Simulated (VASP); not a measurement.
# HgTe (I-4m2) in VASP: further runs

Aim: see how the results for HgTe move with the level of theory and the settings. Levels: PBEsol, r2SCAN. Tasks: single point.

Everything below comes from runs of VASP 6.6.1. Logs are shortened: lines on timing, memory, paths and dates and some standing lists are left out, and cuts for length are marked.

## (1) The cell of the first run

It takes space group I-4m2 (No. 119, tetragonal). Conventional cell: a = 6.091 Å, b = 6.091 Å, c = 3.119 Å, α = 90.00°, β = 90.00°, γ = 90.00°. Within 4.1 Å of Hg (site symmetry -4m2) lie 2 Hg at 3.12 Å and 8 Te at 3.14 to 3.84 Å. Te (site symmetry -4m2) has 2 Te at 3.12 Å and 8 Hg at 3.14 to 3.84 Å within 4.1 Å.

## (2) Single point, PBEsol

INCAR

```
SYSTEM = HgTe
PREC = Accurate ; ENCUT = 500
EDIFF = 1E-6 ; ISMEAR = -1
SIGMA = 0.05 ; LREAL = .FALSE.
LASPH = .TRUE. ; NELM = 120
ALGO = Normal ; ISIF = 2
LWAVE = .FALSE. ; LCHARG = .FALSE.
GGA = PS ; NBANDS = 16
GGA_COMPAT = .FALSE.
```

KPOINTS

```
Automatic mesh
0
G
  4 4 4
  0 0 0
```

POSCAR

```
HgTe
1.0
    4.5807370380     -0.0000000138     -0.0000000404
   -3.5190043789      2.9325347385     -0.0000000404
   -0.5308662915     -1.4662672574      4.3071328192
Hg Te
1 1
Direct
    0.2500000000      0.7500000000      0.5000000000
    0.0000000000      0.0000000000      0.0000000000
```

Potentials or basis: VASP PAW PBE potentials, release 64 (Hg, Te).

Launch:

```sh
$ cat potpaw_PBE.64/Hg/POTCAR potpaw_PBE.64/Te/POTCAR > POTCAR
$ mpirun -np 1 vasp_std > vasp.out
```

OUTCAR:

```text
SYSTEM = HgTe
   PREC = Accurate
   ENCUT = 500
   EDIFF = 1E-6
   ISMEAR = -1
   LREAL = .FALSE.
   LASPH = .TRUE.
   NELM = 120
   ISIF = 2
   GGA = PS

 ion  position               nearest neighbor table
   1  0.250  0.750  0.500-   2 3.14   2 3.14   2 3.14   2 3.14
   2  0.000  0.000  0.000-   1 3.14   1 3.14   1 3.14   1 3.14

  LATTYP: Found a body centered tetragonal cell.
 ALAT       =     6.0912055906
 C/A-ratio  =     0.5120200962

  Lattice vectors:

 A1 = (   4.5807370380,  -0.0000000138,  -0.0000000404)
 A2 = (  -3.5190043789,   2.9325347385,  -0.0000000404)
 A3 = (  -0.5308662915,  -1.4662672574,   4.3071328192)

Analysis of symmetry for initial positions (statically):
=====================================================================
 Subroutine PRICEL returns:
 Original cell was already a primitive cell.

 Routine SETGRP: Setting up the symmetry group for a
 body centered tetragonal supercell.

 Subroutine GETGRP returns: Found  8 space group operations
 (whereof  8 operations were pure point group operations)
 out of a pool of 16 trial point group operations.

The static configuration has the point symmetry D_2d.

Analysis of symmetry for dynamics (positions and initial velocities):
=====================================================================
 Subroutine PRICEL returns:
 Original cell was already a primitive cell.

 Routine SETGRP: Setting up the symmetry group for a
 body centered tetragonal supercell.

 Subroutine GETGRP returns: Found  8 space group operations
 (whereof  8 operations were pure point group operations)
 out of a pool of 16 trial point group operations.

The dynamic configuration has the point symmetry D_2d.

 Subroutine INISYM returns: Found  8 space group operations
 (whereof  8 operations are pure point group operations),
 and found     1 'primitive' translations

----------------------------------------------------------------------------------------

                                     Primitive cell

  volume of cell :      57.8584

  direct lattice vectors                    reciprocal lattice vectors
     4.580737038 -0.000000014 -0.000000040     0.218305482  0.261963803  0.116086499
    -3.519004379  2.932534738 -0.000000040     0.000000002  0.341001932  0.116086499
    -0.530866291 -1.466267257  4.307132819     0.000000002  0.000000006  0.232173014

  length of vectors
     4.580737038  4.580737038  4.580737038     0.360219923  0.360219923  0.232173014

  position of ions in fractional coordinates (direct lattice)
     0.250000000  0.750000000  0.500000000
     0.000000000  0.000000000  0.000000000

  ion indices of the primitive-cell ions
   primitive index   ion index
                 1           1
                 2           2

----------------------------------------------------------------------------------------

 KPOINTS: Automatic mesh

Automatic generation of k-mesh.
 Grid dimensions read from file:
 generate k-points for:    4    4    4

 Generating k-lattice:

  Cartesian coordinates                     Fractional coordinates (reciprocal lattice)
     0.054576371  0.065490951  0.029021625     0.250000000  0.000000000 -0.000000000
     0.000000001  0.085250483  0.029021625     0.000000000  0.250000000  0.000000000
     0.000000001  0.000000001  0.058043254    -0.000000000  0.000000000  0.250000000

  Length of vectors
     0.090054981  0.090054981  0.058043254

  Shift w.r.t. Gamma in fractional coordinates (k-lattice)
     0.000000000  0.000000000  0.000000000

 Subroutine IBZKPT returns following result:
 ===========================================

 Found     13 irreducible k-points:

 Following reciprocal coordinates:
            Coordinates               Weight
  0.000000  0.000000  0.000000      1.000000
  0.250000  0.000000 -0.000000      8.000000
  0.500000  0.000000 -0.000000      4.000000
  0.250000  0.250000 -0.000000      8.000000
  0.500000  0.250000 -0.000000     16.000000
 -0.250000  0.250000 -0.000000      4.000000
  0.500000  0.500000 -0.000000      2.000000
  0.250000  0.250000  0.250000      2.000000
 -0.250000  0.250000  0.250000      4.000000
  0.500000  0.500000  0.250000      4.000000
 -0.250000  0.500000  0.250000      8.000000
 -0.250000 -0.250000  0.250000      2.000000
  0.500000  0.500000  0.500000      1.000000
   k-points           NKPTS =     13   k-points in BZ     NKDIM =     13   number of bands    NBANDS=     16
   number of dos      NEDOS =    301   number of ions     NIONS =      2
   total plane-waves  NPLWV =  46656
   dimension x,y,z NGX =    36 NGY =   36 NGZ =   36
   dimension x,y,z NGXF=    72 NGYF=   72 NGZF=   72
   ions per type =               1   1
   NGX,Y,Z   is equivalent  to a cutoff of  13.07, 13.07, 13.07 a.u.
   NGXF,Y,Z  is equivalent  to a cutoff of  26.13, 26.13, 26.13 a.u.
 SYSTEM =  HgTe
   PREC   = accura    normal or accurate (medium, high low for compatibility)
   ISTART =      0    job   : 0-new  1-cont  2-samecut
   ICHARG =      2    charge: 1-file 2-atom 10-const
   ISPIN  =      1    spin polarized calculation?
   LNONCOLLINEAR =      F non collinear calculations
   LSORBIT =      F    spin-orbit coupling
   LASPH  =      T    aspherical Exc in radial PAW
   ENCUT  =  500.0 eV  36.75 Ry    6.06 a.u.   8.35  8.35  8.35*2*pi/ulx,y,z
   NELM   =    120;   NELMIN=  2; NELMDL= -5     # of ELM steps
   EDIFF  = 0.1E-05   stopping-criterion for ELM
   LREAL  =      F    real-space projection
   EDIFFG = 0.1E-04   stopping-criterion for IOM
   NSW    =      0    number of steps for IOM
   IBRION =     -1    ionic relax: 0-MD 1-quasi-New 2-CG
   NFREE  =      0    steps in history (QN), initial steepest desc. (CG)
   ISIF   =      2    stress and relaxation
   ISYM   =      2    0-nonsym 1-usesym 2-fastsym
   POTIM  = 0.5000    time-step for ionic-motion
   TEBEG  =    0.0;   TEEND  =   0.0 temperature during run
   PSTRESS=    0.0 pullay stress
   NELECT =      18.0000    total number of electrons
   NUPDOWN=      -1.0000    fix difference up-down
   EMIN   =  10.00;   EMAX   =-10.00  energy-range for DOS
   EFERMI =   0.00;   METHOD = LEGACY
   ISMEAR =    -1;   SIGMA  =   0.05  broadening in eV -4-tet -1-fermi 0-gaus
   EFERMI_NEDOS =   21; number of points for ismear=-14 and -15
   IALGO  =     38    algorithm
   IMIX   =      4    mixing-type and parameters
     AMIX     =   0.40;   BMIX     =  1.00
     AMIX_MAG =   1.60;   BMIX_MAG =  1.00
  volume/ion in A,a.u.               =      28.93       195.22
  Fermi-wavevector in a.u.,A,eV,Ry     =   1.109286  2.096246 16.742169  1.230515
  Thomas-Fermi vector in A             =   2.245823
   LORBIT       =      0    0 simple, 1 ext, 2 COOP (PROOUT), +10 PAW based schemes
   GGA     = PS    functional components
   LHFCALC =     F    Hartree Fock is set to
   AEXX    =    0.0000 exact exchange contribution
   IVDW    =     0    specifies the selected vdW correction
   LEPSILON=     F    determine dielectric tensor
   LRPA    =     F    only Hartree local field effects (RPA)
 non-spin polarized calculation
  energy-cutoff  :      500.00
  volume of cell :       57.86
 maximum number of plane-waves:      1501
 NGX is ok and might be reduce to    36

 number of electron      18.0000002 magnetization

 Free energy of the ion-electron system (eV)
  ---------------------------------------------------
  ext. energy  EPLUGINS =         0.00000000
  ---------------------------------------------------
  free energy    TOTEN  =        -4.05165608 eV

  energy without entropy =       -4.04514893  energy(sigma->0) =       -4.04840250

 E-fermi :   3.8344     XC(G=0):  -9.9946

 val. band max:        3.4287265637   @ k =   0.5000   0.5000  -0.0000
 cond. band min:       3.8601739734   @ k =  -0.2500  -0.2500   0.2500
 fundamental gap:      0.4314474098
 Fermi energy:         3.8344390917

 k-point     1 :       0.0000    0.0000    0.0000
  band No.  band energies     occupation
      1      -8.0815      2.00000
      2      -3.2876      2.00000
      3      -2.5608      2.00000
      4      -2.4818      2.00000
      5      -2.0608      2.00000
      6      -2.0608      2.00000
[... 8 lines left out ...]
     15      14.3350      0.00000
     16      15.2766      0.00000

 k-point     2 :       0.2500    0.0000   -0.0000
  band No.  band energies     occupation
      1      -7.1364      2.00000
      2      -2.5672      2.00000
      3      -2.5268      2.00000
      4      -2.4700      2.00000
      5      -2.4077      2.00000
      6      -2.3820      2.00000
[... 8 lines left out ...]
     15      12.9045      0.00000
     16      13.8383      0.00000

 k-point     3 :       0.5000    0.0000   -0.0000
  band No.  band energies     occupation
      1      -5.6451      2.00000
      2      -2.8487      2.00000
      3      -2.7069      2.00000
      4      -2.4269      2.00000
      5      -2.2799      2.00000
      6      -2.0124      2.00000
[... 8 lines left out ...]
     15      14.0668      0.00000
     16      14.4489      0.00000

 k-point     4 :       0.2500    0.2500   -0.0000
  band No.  band energies     occupation
      1      -5.6439      2.00000
      2      -2.8863      2.00000
      3      -2.7399      2.00000
      4      -2.4154      2.00000
      5      -2.2899      2.00000
      6      -1.8928      2.00000
[... 8 lines left out ...]
     15      13.6402      0.00000
     16      14.3151      0.00000
[... 115 lines left out ...]
 k-point    11 :      -0.2500    0.5000    0.2500
  band No.  band energies     occupation
      1      -6.7286      2.00000
      2      -2.6169      2.00000
      3      -2.5305      2.00000
      4      -2.4941      2.00000
      5      -2.2676      2.00000
      6      -2.1326      2.00000
[... 8 lines left out ...]
     15      15.0463      0.00000
     16      15.8419      0.00000

 k-point    12 :      -0.2500   -0.2500    0.2500
  band No.  band energies     occupation
      1      -5.7136      2.00000
      2      -2.8330      2.00000
      3      -2.8330      2.00000
      4      -2.5298      2.00000
      5      -2.2928      2.00000
      6      -1.6853      2.00000
[... 8 lines left out ...]
     15      16.1130      0.00000
     16      16.1130      0.00000

 k-point    13 :       0.5000    0.5000    0.5000
  band No.  band energies     occupation
      1      -7.4457      2.00000
      2      -3.3264      2.00000
      3      -2.2695      2.00000
      4      -2.0306      2.00000
      5      -2.0306      2.00000
      6      -1.9755      2.00000
[... 8 lines left out ...]
     15      17.7420      0.00000
     16      17.7430      0.00000

------------------------ aborting loop because EDIFF is reached ----------------------------------------

  FORCE on cell =-STRESS in cart. coord.  units (eV):
  Direction    XX          YY          ZZ          XY          YZ          ZX
  --------------------------------------------------------------------------------------
  -------------------------------------------------------------------------------------
  Total       -2.1597118      1.1447780     -2.6582171      1.3768854     -0.0000001     -0.0000000
  in kB      -59.8052891     31.7004245    -73.6095638     38.1277851     -0.0000029     -0.0000011
  external PRESSURE =     -33.9048095 kB  Pullay stress =       0.0000000 kB

 VOLUME and BASIS-vectors are now :
 -----------------------------------------------------------------------------
  energy-cutoff  :      500.00
  volume of cell :       57.86
      direct lattice vectors                 reciprocal lattice vectors
     4.580737038 -0.000000014 -0.000000040     0.218305482  0.261963803  0.116086499
    -3.519004379  2.932534738 -0.000000040     0.000000002  0.341001932  0.116086499
    -0.530866291 -1.466267257  4.307132819     0.000000002  0.000000006  0.232173014

 POSITION                                       TOTAL-FORCE (eV/Angst)
 -----------------------------------------------------------------------------------
     -1.75950      1.46627      2.15357        -0.000000     -0.000000     -0.000000
      0.00000      0.00000      0.00000         0.000000      0.000000      0.000000
 -----------------------------------------------------------------------------------
    total drift:                               -0.000000      0.000000      0.000000

  FREE ENERGIE OF THE ION-ELECTRON SYSTEM (eV)
  ---------------------------------------------------
  free  energy   TOTEN  =        -4.0516560761 eV

  energy  without entropy=       -4.0451489272  energy(sigma->0) =       -4.04840250
```

It took 15 s on 1 thread of Intel Xeon 8481C, shared host; peak memory 0.2 GiB.

Results:

| Item | Value |
| --- | --- |
| Free energy | -4.0517 eV |
| Pressure | -3.4 GPa |
| Band gap on the k mesh | zero (bands 9 and 10 overlap by 2.33 eV) |

Caveat: the k points lie up to 0.57 Å⁻¹ apart, too coarse for converged energies and pressures of a metal; the PAW data sets were made with another functional, which shifts forces and pressure a little; spin-orbit coupling is left out, which moves the levels of the heavy elements.

(Continued in part 2 of 2.)

The gap in the log of VASP goes by the Fermi energy; the results here count the filled bands.